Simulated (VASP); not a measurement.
# FeSi2 (P4/mmm) in VASP: notebook

Runs on FeSi2. Level: LDA. Tasks: relaxation of shape and atoms at fixed volume, relaxation of cell and atoms.

Everything below comes from runs of VASP 6.6.1. Logs are shortened: lines on timing, memory, paths and dates and some standing lists are left out, and cuts for length are marked.

## (1) The cell of the first run

It takes space group P4/mmm (No. 123, tetragonal). Conventional cell: a = 2.644 Å, b = 2.644 Å, c = 5.031 Å, α = 90.00°, β = 90.00°, γ = 90.00°. Within 3.1 Å of Fe (site symmetry 4/mmm) lie 8 Si at 2.31 Å and 4 Fe at 2.64 Å. Within 3.0 Å of Si (site symmetry 4mm) lie 6 Si at 2.30 to 2.73 Å and 4 Fe at 2.31 Å.

## (2) Relaxation of shape and atoms at fixed volume, LDA (11.73 Å³/atom)

File INCAR:

```
PREC     = Accurate       # precision mode
ENCUT    = 600            # plane-wave cutoff, eV
EDIFF    = 1E-6           # SCF threshold, eV
ISMEAR   = -1             # smearing method
SIGMA    = 0.15           # smearing width, eV
LREAL    = False          # projectors in reciprocal space
LASPH    = True           # aspherical terms in the spheres
NELM     = 60             # most SCF steps
ALGO     = Normal         # electronic algorithm
ISIF     = 4              # what is computed and relaxed
LWAVE    = False          # write WAVECAR
LCHARG   = False          # write CHGCAR
IBRION   = 2              # ionic algorithm
NSW      = 80             # ionic steps
EDIFFG   = -0.001         # ionic threshold
```

File KPOINTS:

```
Automatic mesh
0
Gamma
  16 16 8
```

File POSCAR:

```
FeSi2
1.0
    2.6441924346      0.0000000000      0.0000000000
    0.0000000000      2.6441924346      0.0000000000
    0.0000000000      0.0000000000      5.0314406715
Fe Si
1 2
Direct
    0.0000000000      0.0000000000      0.0000000000
    0.5000000000      0.5000000000      0.2710623481
    0.5000000000      0.5000000000      0.7289376519
```

Potentials or basis: VASP PAW LDA potentials, release 64 (Fe, Si).

Launch:

```sh
cat potpaw_LDA.64/Fe/POTCAR potpaw_LDA.64/Si/POTCAR > POTCAR
mpirun -np 1 vasp_std > vasp.out
```

OUTCAR:

```text
PREC = Accurate
   ENCUT = 600
   EDIFF = 1E-6
   ISMEAR = -1
   LREAL = False
   LASPH = True
   NELM = 60
   ISIF = 4
   IBRION = 2
   NSW = 80
   EDIFFG = -0.001

 ion  position               nearest neighbor table
   1  0.000  0.000  0.000-   2 2.31   3 2.31   2 2.31   3 2.31   2 2.31   3 2.31   2 2.31   3 2.31

   2  0.500  0.500  0.271-   3 2.30   1 2.31   1 2.31   1 2.31   1 2.31   3 2.73
   3  0.500  0.500  0.729-   2 2.30   1 2.31   1 2.31   1 2.31   1 2.31   2 2.73

  LATTYP: Found a simple tetragonal cell.
 ALAT       =     2.6441924346
 C/A-ratio  =     1.9028269674

  Lattice vectors:

 A1 = (   2.6441924346,   0.0000000000,   0.0000000000)
 A2 = (   0.0000000000,   2.6441924346,   0.0000000000)
 A3 = (   0.0000000000,   0.0000000000,   5.0314406715)

Analysis of symmetry for initial positions (statically):
=====================================================================
 Subroutine PRICEL returns:
 Original cell was already a primitive cell.

 Routine SETGRP: Setting up the symmetry group for a
 simple tetragonal supercell.

 Subroutine GETGRP returns: Found 16 space group operations
 (whereof 16 operations were pure point group operations)
 out of a pool of 16 trial point group operations.

The static configuration has the point symmetry D_4h.

Analysis of symmetry for dynamics (positions and initial velocities):
=====================================================================
 Subroutine PRICEL returns:
 Original cell was already a primitive cell.

 Routine SETGRP: Setting up the symmetry group for a
 simple tetragonal supercell.

 Subroutine GETGRP returns: Found 16 space group operations
 (whereof 16 operations were pure point group operations)
 out of a pool of 16 trial point group operations.

The dynamic configuration has the point symmetry D_4h.

 Subroutine INISYM returns: Found 16 space group operations
 (whereof 16 operations are pure point group operations),
 and found     1 'primitive' translations

----------------------------------------------------------------------------------------

                                     Primitive cell

  volume of cell :      35.1786

  direct lattice vectors                    reciprocal lattice vectors
     2.644192435  0.000000000  0.000000000     0.378187301  0.000000000  0.000000000
     0.000000000  2.644192435  0.000000000     0.000000000  0.378187301  0.000000000
     0.000000000  0.000000000  5.031440672     0.000000000  0.000000000  0.198750232

  length of vectors
     2.644192435  2.644192435  5.031440672     0.378187301  0.378187301  0.198750232

  position of ions in fractional coordinates (direct lattice)
     0.000000000  0.000000000  0.000000000
     0.500000000  0.500000000  0.271062348
     0.500000000  0.500000000  0.728937652

  ion indices of the primitive-cell ions
   primitive index   ion index
                 1           1
                 2           2
                 3           3

----------------------------------------------------------------------------------------

 KPOINTS: Automatic mesh

Automatic generation of k-mesh.
 Grid dimensions read from file:
 generate k-points for:   16   16    8

 Generating k-lattice:

  Cartesian coordinates                     Fractional coordinates (reciprocal lattice)
     0.023636706  0.000000000  0.000000000     0.062500000  0.000000000  0.000000000
     0.000000000  0.023636706  0.000000000     0.000000000  0.062500000  0.000000000
     0.000000000  0.000000000  0.024843779     0.000000000  0.000000000  0.125000000

  Length of vectors
     0.023636706  0.023636706  0.024843779

  Shift w.r.t. Gamma in fractional coordinates (k-lattice)
     0.000000000  0.000000000  0.000000000

 Subroutine IBZKPT returns following result:
 ===========================================

 Found    225 irreducible k-points:

 Following reciprocal coordinates:
            Coordinates               Weight
  0.000000  0.000000  0.000000      1.000000
  0.062500  0.000000  0.000000      4.000000
  0.125000  0.000000  0.000000      4.000000
  0.187500  0.000000  0.000000      4.000000
  0.250000  0.000000  0.000000      4.000000
  0.312500  0.000000  0.000000      4.000000
[... 16 lines left out ...]
  0.437500  0.125000  0.000000      8.000000
  0.500000  0.125000  0.000000      4.000000
 [... further k-points ...]
   k-points           NKPTS =    225   k-points in BZ     NKDIM =    225   number of bands    NBANDS=     12
   number of dos      NEDOS =    301   number of ions     NIONS =      3
   total plane-waves  NPLWV =  23040
   dimension x,y,z NGX =    24 NGY =   24 NGZ =   40
   dimension x,y,z NGXF=    48 NGYF=   48 NGZF=   80
   ions per type =               1   2
   NGX,Y,Z   is equivalent  to a cutoff of  15.09, 15.09, 13.22 a.u.
   NGXF,Y,Z  is equivalent  to a cutoff of  30.18, 30.18, 26.43 a.u.
 SYSTEM =  unknown system
   PREC   = accura    normal or accurate (medium, high low for compatibility)
   ISTART =      0    job   : 0-new  1-cont  2-samecut
   ICHARG =      2    charge: 1-file 2-atom 10-const
   ISPIN  =      1    spin polarized calculation?
   LNONCOLLINEAR =      F non collinear calculations
   LSORBIT =      F    spin-orbit coupling
   LASPH  =      T    aspherical Exc in radial PAW
   ENCUT  =  600.0 eV  44.10 Ry    6.64 a.u.   5.28  5.28 10.05*2*pi/ulx,y,z
   NELM   =     60;   NELMIN=  2; NELMDL= -5     # of ELM steps
   EDIFF  = 0.1E-05   stopping-criterion for ELM
   LREAL  =      F    real-space projection
   EDIFFG = -.1E-02   stopping-criterion for IOM
   NSW    =     80    number of steps for IOM
   IBRION =      2    ionic relax: 0-MD 1-quasi-New 2-CG
   NFREE  =      1    steps in history (QN), initial steepest desc. (CG)
   ISIF   =      4    stress and relaxation
   ISYM   =      2    0-nonsym 1-usesym 2-fastsym
   POTIM  = 0.5000    time-step for ionic-motion
   TEBEG  =    0.0;   TEEND  =   0.0 temperature during run
   PSTRESS=    0.0 pullay stress
   NELECT =      16.0000    total number of electrons
   NUPDOWN=      -1.0000    fix difference up-down
   EMIN   =  10.00;   EMAX   =-10.00  energy-range for DOS
   EFERMI =   0.00;   METHOD = LEGACY
   ISMEAR =    -1;   SIGMA  =   0.15  broadening in eV -4-tet -1-fermi 0-gaus
   EFERMI_NEDOS =   21; number of points for ismear=-14 and -15
   IALGO  =     38    algorithm
   IMIX   =      4    mixing-type and parameters
     AMIX     =   0.40;   BMIX     =  1.00
     AMIX_MAG =   1.60;   BMIX_MAG =  1.00
  volume/ion in A,a.u.               =      11.73        79.13
  Fermi-wavevector in a.u.,A,eV,Ry     =   1.258989  2.379145 21.565966  1.585054
  Thomas-Fermi vector in A             =   2.392571
   LORBIT       =      0    0 simple, 1 ext, 2 COOP (PROOUT), +10 PAW based schemes
   GGA     = CA    functional components
   LHFCALC =     F    Hartree Fock is set to
   AEXX    =    0.0000 exact exchange contribution
   IVDW    =     0    specifies the selected vdW correction
   LEPSILON=     F    determine dielectric tensor
   LRPA    =     F    only Hartree local field effects (RPA)
 conjugate gradient relaxation of ions
 non-spin polarized calculation
  energy-cutoff  :      600.00
  volume of cell :       35.18
 maximum number of plane-waves:      1205
 NGX is ok and might be reduce to    24
   NGX = 11   NGY = 11   NGZ = 21

--------------------------------------- Ionic step        1  -------------------------------------------

 number of electron      16.0000004 magnetization

 Free energy of the ion-electron system (eV)
  ---------------------------------------------------
  ext. energy  EPLUGINS =         0.00000000
  ---------------------------------------------------
  free energy    TOTEN  =       -22.88806793 eV

  energy without entropy =      -22.80964679  energy(sigma->0) =      -22.84885736

------------------------ aborting loop because EDIFF is reached ----------------------------------------

  FORCE on cell =-STRESS in cart. coord.  units (eV):
  Direction    XX          YY          ZZ          XY          YZ          ZX
  --------------------------------------------------------------------------------------
  -------------------------------------------------------------------------------------
  Total        1.0615898      1.0615898      1.2328204      0.0000000      0.0000000     -0.0000000
  in kB       48.3491507     48.3491507     56.1476937      0.0000000      0.0000000     -0.0000000
  external PRESSURE =      50.9486650 kB  Pullay stress =       0.0000000 kB
[... 133 lines left out ...]
  energy  without entropy=      -22.8114067369  energy(sigma->0) =      -22.85014894

--------------------------------------- Ionic step        5  -------------------------------------------

 number of electron      16.0000004 magnetization

 Free energy of the ion-electron system (eV)
  ---------------------------------------------------
  ext. energy  EPLUGINS =         0.00000000
  ---------------------------------------------------
  free energy    TOTEN  =       -22.88890032 eV

  energy without entropy =      -22.81135979  energy(sigma->0) =      -22.85013005

 E-fermi :  10.5231     XC(G=0): -12.3502

 val. band max:       10.5101514053   @ k =   0.3125   0.2500   0.0000
 cond. band min:      10.5346216288   @ k =   0.3750   0.3750   0.2500
 fundamental gap:      0.0244702235
 Fermi energy:        10.5230949573

 k-point     1 :       0.0000    0.0000    0.0000
  band No.  band energies     occupation
      1      -3.6913      2.00000
      2       1.2759      2.00000
      3       2.3554      2.00000
      4       6.7622      2.00000
      5       8.8148      1.99998
      6       9.0038      1.99992
      7       9.0038      1.99992
      8       9.9641      1.95299
      9      15.3732      0.00000
     10      15.3732      0.00000
     11      17.3433      0.00000
     12      17.8342      0.00000
[... 331 lines left out ...]
 k-point    24 :       0.5000    0.1250    0.0000
  band No.  band energies     occupation
      1       0.7342      2.00000
      2       2.6913      2.00000
      3       3.6740      2.00000
      4       5.9384      2.00000
      5       6.5289      2.00000
      6       7.4979      2.00000
      7       8.5832      2.00000
      8       9.7775      1.98622
      9      10.6828      0.51294
     10      12.2647      0.00002
     11      13.0526      0.00000
     12      16.0809      0.00000

 [... further k-points ...]

------------------------ aborting loop because EDIFF is reached ----------------------------------------

  FORCE on cell =-STRESS in cart. coord.  units (eV):
  Direction    XX          YY          ZZ          XY          YZ          ZX
  --------------------------------------------------------------------------------------
  -------------------------------------------------------------------------------------
  Total        1.0559573      1.0559573      1.0552652      0.0000000      0.0000000      0.0000000
  in kB       48.0926225     48.0926225     48.0611017      0.0000000      0.0000000      0.0000000
  external PRESSURE =      48.0821156 kB  Pullay stress =       0.0000000 kB
[... 18 lines left out ...]
  FREE ENERGIE OF THE ION-ELECTRON SYSTEM (eV)
  ---------------------------------------------------
  free  energy   TOTEN  =       -22.8889003197 eV

  energy  without entropy=      -22.8113597874  energy(sigma->0) =      -22.85013005

 reached required accuracy - stopping structural energy minimisation
```

It took 3 min on 1 thread of Intel Xeon Platinum 8488C (Sapphire Rapids), shared host; peak memory 0.24 GiB.

Results:

- Free energy: -22.8889 eV
- Energy gained by relaxing: 0.3 meV/atom
- Ionic steps: 5
- Pressure after relaxing: 4.8 GPa
- Band gap on the k mesh: zero (bands 8 and 9 overlap by 0.38 eV)

Step by step:
```
step  energy change (eV)  largest force (eV/Å)  pressure (GPa)  volume (Å³)
   1              0.0000                0.1389            5.09        35.18
   2             -0.0007                0.0752            4.74        35.18
   3             -0.0008                0.0151            4.81        35.18
   4             -0.0008                0.0064            4.79        35.18
   5             -0.0008                0.0000            4.81        35.18
```

Final structure:
```
Fe Si
1.0
     2.64133    0.00000    0.00000
     0.00000    2.64133    0.00000
     0.00000    0.00000    5.04235
Fe Si
1 2
Direct
  0.00000 0.00000 0.00000
  0.50000 0.50000 0.27199
  0.50000 0.50000 0.72801
```

Caveat: the run has no spin polarisation.

## (3) Relaxation of cell and atoms, LDA

This run uses another cell than the first one, of 11.94 Å³/atom.

File INCAR:

```
ALGO     = Normal         # electronic algorithm
EDIFF    = 1E-7           # SCF threshold, eV
EDIFFG   = -0.001         # ionic threshold
ENCUT    = 600            # plane-wave cutoff, eV
IBRION   = 2              # ionic algorithm
ISIF     = 3              # what is computed and relaxed
ISMEAR   = -1             # smearing method
LASPH    = T              # aspherical terms in the spheres
LCHARG   = F              # write CHGCAR
LREAL    = F              # projectors in reciprocal space
LWAVE    = F              # write WAVECAR
NELM     = 100            # most SCF steps
NSW      = 80             # ionic steps
PREC     = Accurate       # precision mode
SIGMA    = 0.15           # smearing width, eV
```

File KPOINTS:

```
k-points
0
Gamma
  16 16 8
```

File POSCAR:

```
FeSi2
1.0
    2.6591955998      0.0000000000      0.0000000000
    0.0000000000      2.6591955998      0.0000000000
    0.0000000000      0.0000000000      5.0669515202
Fe Si
1 2
Direct
    0.0000000000      0.0000000000      0.0000000000
    0.5000000000      0.5000000000      0.2713853251
    0.5000000000      0.5000000000      0.7286146749
```

Potentials or basis: VASP PAW LDA potentials, release 64 (Fe, Si).

Launch:

```sh
cat potpaw_LDA.64/Fe/POTCAR potpaw_LDA.64/Si/POTCAR > POTCAR
mpirun -np 1 vasp_std > vasp.out
```

Wall time 3.1 min (1 thread of Intel Xeon Platinum 8488C (Sapphire Rapids), shared host); peak memory 0.25 GiB.

The run converged. Its results:

* Free energy: -22.9009 eV
* Relaxed volume: 12.00 Å³/atom
* Relaxed cell: a = 2.664 Å, b = 2.664 Å, c = 5.069 Å, α = 90.00°, β = 90.00°, γ = 90.00°
* Space group after relaxing (to 0.1 Å): P4/mmm (No. 123)
* Energy gained by relaxing: 0.1 meV/atom
* Ionic steps: 6
* Pressure after relaxing: 0.0 GPa
* Band gap on the k mesh: zero (bands 8 and 9 overlap by 0.33 eV)

The path:
```csv
step,energy change (eV),largest force (eV/Å),pressure (GPa),volume (Å³)
1,0.0000,0.0009,0.84,35.83
2,0.0002,0.0495,-1.04,36.15
3,-0.0004,0.0235,-0.03,35.98
4,-0.0004,0.0022,-0.01,35.99
5,-0.0004,0.0020,0.00,35.99
6,-0.0004,0.0009,-0.01,35.99
```

Final structure:
```
Fe Si
1.0
     2.66439    0.00000    0.00000
     0.00000    2.66439    0.00000
     0.00000    0.00000    5.06923
Fe Si
1 2
Cartesian
  0.0000 0.0000 5.0692
  1.3322 1.3322 1.3748
  1.3322 1.3322 3.6945
```

Levels at points of the mesh, in eV from the Fermi level:
| k point | band 6 | band 7 | band 8 | band 9 | band 10 | band 11 |
| --- | --- | --- | --- | --- | --- | --- |
| (0.00, 0.00, 0.00) | -1.49 | -1.49 | -0.57 | 4.69 | 4.69 | 6.77 |
| (0.50, 0.00, 0.00) | -3.22 | -2.07 | -1.07 | 0.17 | 1.63 | 2.43 |
| (0.50, 0.50, 0.00) | -3.21 | -2.25 | 0.22 | 0.68 | 2.72 | 3.09 |
| (0.00, 0.00, 0.50) | -1.54 | -1.54 | -0.57 | 2.69 | 5.87 | 5.87 |
| (0.50, 0.00, 0.50) | -2.45 | -2.06 | -1.08 | 0.68 | 2.52 | 5.08 |
| (0.50, 0.50, 0.50) | -3.23 | -1.77 | 0.22 | 0.46 | 0.46 | 1.24 |

Caveat: the run has no spin polarisation.

(Continued in part 2 of 2.)
